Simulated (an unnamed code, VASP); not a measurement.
# One calculation of BiN, two programs

```
Bi N
1.0
     3.46379    0.00000    0.00000
    -1.73189    2.99973    0.00000
     0.00000    0.00000    3.30060
Bi N
1 1
Direct
  0.00000 0.00000 0.50000
  0.66667 0.33333 0.00000
```

Change from the starting cell: species swapped into the AgPt type (P-6m2, No. 187).

Alike in both runs: task relaxation of cell and atoms; functional PBE; k mesh 6 × 6 × 6; occupations gaussian, width 0.1 eV; no spin polarisation.

```csv
,VASP,unnamed code
version,VASP 6.6.1,unnamed code
potentials or method,"VASP PAW PBE potentials, release 64 (Bi_d, N)","scalar-relativistic, plane waves, PAW"
plane-wave cutoff (eV),600,420
valence electrons in the cell,20,20
```

|  | VASP | unnamed code | unnamed code less VASP |
| --- | --- | --- | --- |
| gap on the k mesh at the Fermi level, each at its own relaxed structure (eV) | none | none | - |
| relaxed volume (Å³/atom) | 17.22 | 17.31 | +0.086 |
| relaxed length of the cell vector where the two differ most in proportion (Å) | 3.269 | 3.275 | +0.0057 |

A gap of «none» marks a metal or a gap that the smearing closes.

Neither program's run includes spin-orbit coupling.

Wall times: PBE cell relaxation in the unnamed code, 6.8 s on one thread of Arm Neoverse V2. The hosts were shared with other jobs. The unnamed code was a development build.
